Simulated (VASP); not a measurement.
# Fe (P6_3/mmc) in VASP: notebook, part 2 of 2

VASP 6.6.1. The steps go on from the part before.

### Step 4. Single point, PBE (9.80 Å³/atom)

This run uses another cell than the first one, of 9.80 Å³/atom.

File INCAR:

```
SYSTEM = Fe
ALGO = Normal
EDIFF = 1E-6
ENCUT = 520
GGA = PE
ISIF = 2
ISMEAR = -1
LASPH = .TRUE.
LCHARG = .TRUE.
LELF = .TRUE.
LREAL = .FALSE.
LVHAR = .TRUE.
LWAVE = .FALSE.
NBANDS = 15
NELM = 60
PREC = Accurate
SIGMA = 0.1
```

File KPOINTS:

```
k-points
0
G
  24 24 13
  0 0 0
```

File POSCAR:

```
Fe
1.0
    2.4282822159      0.0000000000      0.0000000000
   -1.2141411080      2.1029540865      0.0000000000
    0.0000000000      0.0000000000      3.8399669966
Fe
2
Direct
    0.3333333333      0.6666666667      0.2500000000
    0.6666666667      0.3333333333      0.7500000000
```

Potentials or basis: VASP PAW PBE potentials, release 64 (Fe).

The run is started by

```
$ cat potpaw_PBE.64/Fe/POTCAR > POTCAR
$ mpirun -np 1 vasp_std > vasp.out
```

OUTCAR:

```text
SYSTEM = Fe
   EDIFF = 1E-6
   ENCUT = 520
   GGA = PE
   ISIF = 2
   ISMEAR = -1
   LASPH = .TRUE.
   LREAL = .FALSE.
   NELM = 60
   PREC = Accurate

 ion  position               nearest neighbor table
   1  0.333  0.667  0.250-   2 2.38   2 2.38   2 2.38   2 2.38   2 2.38   2 2.38
   2  0.667  0.333  0.750-   1 2.38   1 2.38   1 2.38   1 2.38   1 2.38   1 2.38

  LATTYP: Found a hexagonal cell.
 ALAT       =     2.4282822159
 C/A-ratio  =     1.5813512002

  Lattice vectors:

 A1 = (   2.4282822159,   0.0000000000,   0.0000000000)
 A2 = (  -1.2141411080,   2.1029540865,   0.0000000000)
 A3 = (   0.0000000000,   0.0000000000,   3.8399669966)

Analysis of symmetry for initial positions (statically):
=====================================================================
 Subroutine PRICEL returns:
 Original cell was already a primitive cell.

 Routine SETGRP: Setting up the symmetry group for a
 hexagonal supercell.

 Subroutine GETGRP returns: Found 24 space group operations
 (whereof 12 operations were pure point group operations)
 out of a pool of 24 trial point group operations.

The static configuration has the point symmetry D_3d.
 The point group associated with its full space group is D_6h.

Analysis of symmetry for dynamics (positions and initial velocities):
=====================================================================
 Subroutine PRICEL returns:
 Original cell was already a primitive cell.

 Routine SETGRP: Setting up the symmetry group for a
 hexagonal supercell.

 Subroutine GETGRP returns: Found 24 space group operations
 (whereof 12 operations were pure point group operations)
 out of a pool of 24 trial point group operations.

The dynamic configuration has the point symmetry D_3d.
 The point group associated with its full space group is D_6h.

 Subroutine INISYM returns: Found 24 space group operations
 (whereof 12 operations are pure point group operations),
 and found     1 'primitive' translations

----------------------------------------------------------------------------------------

                                     Primitive cell

  volume of cell :      19.6090

  direct lattice vectors                    reciprocal lattice vectors
     2.428282216  0.000000000  0.000000000     0.411813748  0.237760778  0.000000000
    -1.214141108  2.102954087  0.000000000     0.000000000  0.475521556  0.000000000
     0.000000000  0.000000000  3.839966997     0.000000000  0.000000000  0.260418905

  length of vectors
     2.428282216  2.428282216  3.839966997     0.475521556  0.475521556  0.260418905

  position of ions in fractional coordinates (direct lattice)
     0.333333333  0.666666667  0.250000000
     0.666666667  0.333333333  0.750000000

  ion indices of the primitive-cell ions
   primitive index   ion index
                 1           1
                 2           2

----------------------------------------------------------------------------------------

 KPOINTS: k-points

Automatic generation of k-mesh.
 Grid dimensions read from file:
 generate k-points for:   24   24   13

 Generating k-lattice:
[... 24 lines left out ...]
  0.208333  0.000000  0.000000      6.000000
[... 16 lines left out ...]
  0.416667  0.041667  0.000000     12.000000
  0.458333  0.041667  0.000000     12.000000
 [... further k-points ...]
   k-points           NKPTS =    427   k-points in BZ     NKDIM =    427   number of bands    NBANDS=     15
   number of dos      NEDOS =    301   number of ions     NIONS =      2
   total plane-waves  NPLWV =   9720
   dimension x,y,z NGX =    18 NGY =   18 NGZ =   30
   dimension x,y,z NGXF=    36 NGYF=   36 NGZF=   60
   ions per type =               2
   NGX,Y,Z   is equivalent  to a cutoff of  12.32, 12.32, 12.99 a.u.
   NGXF,Y,Z  is equivalent  to a cutoff of  24.65, 24.65, 25.98 a.u.
 SYSTEM =  Fe
   PREC   = accura    normal or accurate (medium, high low for compatibility)
   ISTART =      0    job   : 0-new  1-cont  2-samecut
   ICHARG =      2    charge: 1-file 2-atom 10-const
   ISPIN  =      1    spin polarized calculation?
   LNONCOLLINEAR =      F non collinear calculations
   LSORBIT =      F    spin-orbit coupling
   LASPH  =      T    aspherical Exc in radial PAW
   ENCUT  =  520.0 eV  38.22 Ry    6.18 a.u.   4.51  4.51  7.14*2*pi/ulx,y,z
   NELM   =     60;   NELMIN=  2; NELMDL= -5     # of ELM steps
   EDIFF  = 0.1E-05   stopping-criterion for ELM
   LREAL  =      F    real-space projection
   EDIFFG = 0.1E-04   stopping-criterion for IOM
   NSW    =      0    number of steps for IOM
   IBRION =     -1    ionic relax: 0-MD 1-quasi-New 2-CG
   NFREE  =      0    steps in history (QN), initial steepest desc. (CG)
   ISIF   =      2    stress and relaxation
   ISYM   =      2    0-nonsym 1-usesym 2-fastsym
   POTIM  = 0.5000    time-step for ionic-motion
   TEBEG  =    0.0;   TEEND  =   0.0 temperature during run
   PSTRESS=    0.0 pullay stress
   NELECT =      16.0000    total number of electrons
   NUPDOWN=      -1.0000    fix difference up-down
   EMIN   =  10.00;   EMAX   =-10.00  energy-range for DOS
   EFERMI =   0.00;   METHOD = LEGACY
   ISMEAR =    -1;   SIGMA  =   0.10  broadening in eV -4-tet -1-fermi 0-gaus
   EFERMI_NEDOS =   21; number of points for ismear=-14 and -15
   IALGO  =     38    algorithm
   IMIX   =      4    mixing-type and parameters
     AMIX     =   0.40;   BMIX     =  1.00
     AMIX_MAG =   1.60;   BMIX_MAG =  1.00
  volume/ion in A,a.u.               =       9.80        66.16
  Fermi-wavevector in a.u.,A,eV,Ry     =   1.529781  2.890867 31.840773  2.340231
  Thomas-Fermi vector in A             =   2.637355
   LORBIT       =      0    0 simple, 1 ext, 2 COOP (PROOUT), +10 PAW based schemes
   GGA     = PE    functional components
   LHFCALC =     F    Hartree Fock is set to
   AEXX    =    0.0000 exact exchange contribution
   IVDW    =     0    specifies the selected vdW correction
   LEPSILON=     F    determine dielectric tensor
   LRPA    =     F    only Hartree local field effects (RPA)
 non-spin polarized calculation
  energy-cutoff  :      520.00
  volume of cell :       19.61
 maximum number of plane-waves:       544
   NGX =  9   NGY =  9   NGZ = 15

 number of electron      16.0000008 magnetization

 Free energy of the ion-electron system (eV)
  ---------------------------------------------------
  ext. energy  EPLUGINS =         0.00000000
  ---------------------------------------------------
  free energy    TOTEN  =       -16.32222197 eV

  energy without entropy =      -16.24053805  energy(sigma->0) =      -16.28138001

 E-fermi :   7.3515     XC(G=0): -14.0192

 val. band max:        7.3472487615   @ k =   0.0833   0.0833   0.3846
 cond. band min:       7.3544840753   @ k =   0.0833   0.0000   0.3846
 fundamental gap:      0.0072353138
 Fermi energy:         7.3515320170

 k-point     1 :       0.0000    0.0000    0.0000
  band No.  band energies     occupation
      1      -1.7858      2.00000
      2       2.1884      2.00000
      3       5.6085      2.00000
      4       5.6085      2.00000
      5       5.7438      2.00000
      6       6.1024      1.99999
      7       6.1024      1.99999
      8       6.4643      1.99972
      9       6.4643      1.99972
     10       7.9078      0.00764
     11       8.1056      0.00106
     12       8.1056      0.00106
     13      16.5243      0.00000
     14      29.5685      0.00000
[... 401 lines left out ...]
      2       2.7597      2.00000
      3       2.9879      2.00000
      4       5.1578      2.00000
      5       5.2827      2.00000
      6       5.7458      2.00000
      7       6.2311      1.99997
      8       8.2200      0.00034
      9       8.4097      0.00005
     10       8.4806      0.00002
     11      10.1086      0.00000
     12      12.6190      0.00000
     13      18.9420      0.00000
     14      19.7494      0.00000
     15      22.2260      0.00000

 [... further k-points ...]

------------------------ aborting loop because EDIFF is reached ----------------------------------------

  FORCE on cell =-STRESS in cart. coord.  units (eV):
  Direction    XX          YY          ZZ          XY          YZ          ZX
  --------------------------------------------------------------------------------------
  -------------------------------------------------------------------------------------
  Total        1.4629523      1.4629523      1.5145121     -0.0000000      0.0000000      0.0000000
  in kB      119.5320308    119.5320308    123.7447765     -0.0000000      0.0000000      0.0000000
  external PRESSURE =     120.9362794 kB  Pullay stress =       0.0000000 kB

 VOLUME and BASIS-vectors are now :
 -----------------------------------------------------------------------------
  energy-cutoff  :      520.00
  volume of cell :       19.61
      direct lattice vectors                 reciprocal lattice vectors
     2.428282216  0.000000000  0.000000000     0.411813748  0.237760778  0.000000000
    -1.214141108  2.102954087  0.000000000     0.000000000  0.475521556  0.000000000
     0.000000000  0.000000000  3.839966997     0.000000000  0.000000000  0.260418905

 POSITION                                       TOTAL-FORCE (eV/Angst)
 -----------------------------------------------------------------------------------
     -0.00000      1.40197      0.95999         0.000000     -0.000000      0.000000
      1.21414      0.70098      2.87998        -0.000000      0.000000      0.000000
 -----------------------------------------------------------------------------------
    total drift:                                0.000000     -0.000000     -0.000000

  FREE ENERGIE OF THE ION-ELECTRON SYSTEM (eV)
  ---------------------------------------------------
  free  energy   TOTEN  =       -16.3222219706 eV

  energy  without entropy=      -16.2405380458  energy(sigma->0) =      -16.28138001
```

OSZICAR:

```text
N       E                     dE             d eps       ncg     rms          rms(c)
DAV:   1     0.761823077486E+02    0.76182E+02   -0.72135E+03 13162   0.145E+03
DAV:   2    -0.174336368395E+02   -0.93616E+02   -0.83645E+02 12817   0.246E+02
DAV:   3    -0.194176268577E+02   -0.19840E+01   -0.19081E+01 15694   0.516E+01
DAV:   4    -0.194296072655E+02   -0.11980E-01   -0.11979E-01 15190   0.342E+00
DAV:   5    -0.194297605110E+02   -0.15325E-03   -0.15324E-03 15904   0.385E-01    0.180E+01
DAV:   6    -0.165209364526E+02    0.29088E+01   -0.11528E+01 14294   0.734E+01    0.217E+00
DAV:   7    -0.163623754677E+02    0.15856E+00   -0.73159E-01 15288   0.170E+01    0.110E+00
DAV:   8    -0.163335790084E+02    0.28796E-01   -0.49462E-03 19456   0.113E+00    0.518E-01
DAV:   9    -0.163222555772E+02    0.11323E-01   -0.19858E-03 19406   0.529E-01    0.754E-02
DAV:  10    -0.163222321895E+02    0.23388E-04   -0.17258E-04 16825   0.242E-01    0.350E-02
DAV:  11    -0.163222209943E+02    0.11195E-04   -0.12720E-05 16496   0.806E-02    0.403E-03
DAV:  12    -0.163222219706E+02   -0.97630E-06   -0.58863E-07  9426   0.988E-03
   1 F= -.16322222E+02 E0= -.16281380E+02  d E =-.816839E-01
```

stdout:

```text
POSCAR found type information on POSCAR Fe
 POSCAR found :  1 types and       2 ions
 scaLAPACK will be used
 LDA part: xc-table for (Slater+PW92), standard interpolation
 POSCAR, INCAR and KPOINTS ok, starting setup
 FFT: planning ... GRIDC
 FFT: planning ... GRID_SOFT
 FFT: planning ... GRID
 WAVECAR not read
 entering main loop
```

Wall time 47 s (1 thread of Intel Xeon 6975P-C (Granite Rapids), shared host); peak memory 0.22 GiB.

What came out:

- Free energy: -16.3222 eV
- Pressure: 12.1 GPa
- Band gap on the k mesh: zero (bands 8 and 9 overlap by 1.99 eV)

Levels at points of the mesh, in eV from the Fermi level:
```
           k point  band 6  band 7  band 8  band 9  band 10  band 11
(0.00, 0.00, 0.00)   -1.25   -1.25   -0.89   -0.89     0.56     0.75
(0.50, 0.00, 0.00)   -1.60   -1.12    0.87    1.11     1.14     2.82
```

Caveat: the cell stands under pressure; the run has no spin polarisation. Spin polarisation is off, so any magnetic state and its effect on volume and gap are missing.

### Step 5. Single point, PBE

This run uses another cell than the first one, of 10.21 Å³/atom.

File INCAR:

```
SYSTEM = Fe
  PREC = Accurate
  ENCUT = 520
  EDIFF = 1E-7
  ISMEAR = -1
  SIGMA = 0.1
  LREAL = .FALSE.
  LASPH = .TRUE.
  NELM = 100
  ALGO = Normal
  ISIF = 2
  LWAVE = .FALSE.
  LCHARG = .FALSE.
  GGA = PE
  NBANDS = 15
```

File KPOINTS:

```
regular mesh
0
G
  24 24 13
  0 0 0
```

File POSCAR:

```
Fe
1.0
    2.4615504899      0.0000000000      0.0000000000
   -1.2307752450      2.1317652569      0.0000000000
    0.0000000000      0.0000000000      3.8925758216
Fe
2
Direct
    0.3333333333      0.6666666667      0.2500000000
    0.6666666667      0.3333333333      0.7500000000
```

The run is started by

```
$ cat potpaw_PBE.64/Fe/POTCAR > POTCAR
$ mpirun -np 1 vasp_std > vasp.out
```

It took 56 s on 1 thread of Intel Xeon 6975P-C (Granite Rapids), shared host; peak memory 0.22 GiB.

Results (log left out):

```
Free energy            : -16.3501 eV
Pressure               : -0.7 GPa
Band gap on the k mesh : zero (bands 8 and 9 overlap by 1.87 eV)
```

Levels at points of the mesh, in eV from the Fermi level:
```csv
k point,band 6,band 7,band 8,band 9,band 10,band 11
"(0.00, 0.00, 0.00)",-1.18,-1.18,-0.84,-0.84,0.54,0.71
"(0.50, 0.00, 0.00)",-1.51,-1.06,0.82,1.04,1.07,2.68
```

Caveat: the run has no spin polarisation.

### Step 6. The runs side by side

```tsv
cell	gap on the mesh (eV)	pressure (GPa)
a = 2.359, b = 2.359, c = 3.730 Å, angles 90.0, 90.0, 120.0°, 2 atoms	none	48.2
a = 2.394, b = 2.394, c = 3.786 Å, angles 90.0, 90.0, 120.0°, 2 atoms	none	28.1
a = 2.428, b = 2.428, c = 3.840 Å, angles 90.0, 90.0, 120.0°, 2 atoms	none	12.1
a = 2.462, b = 2.462, c = 3.893 Å, angles 90.0, 90.0, 120.0°, 2 atoms	none	-0.7
```

Alike in all rows: task single point; level PBE; potentials or basis VASP PAW PBE potentials, release 64 (Fe); no spin polarisation; k mesh 24 × 24 × 13; cutoff (eV) 520; smearing fermi-dirac 0.1 eV.

Caveats: the run has no spin polarisation; the cell stands under pressure (at least some runs).

Absolute energies hang on the potentials; compare differences alone.
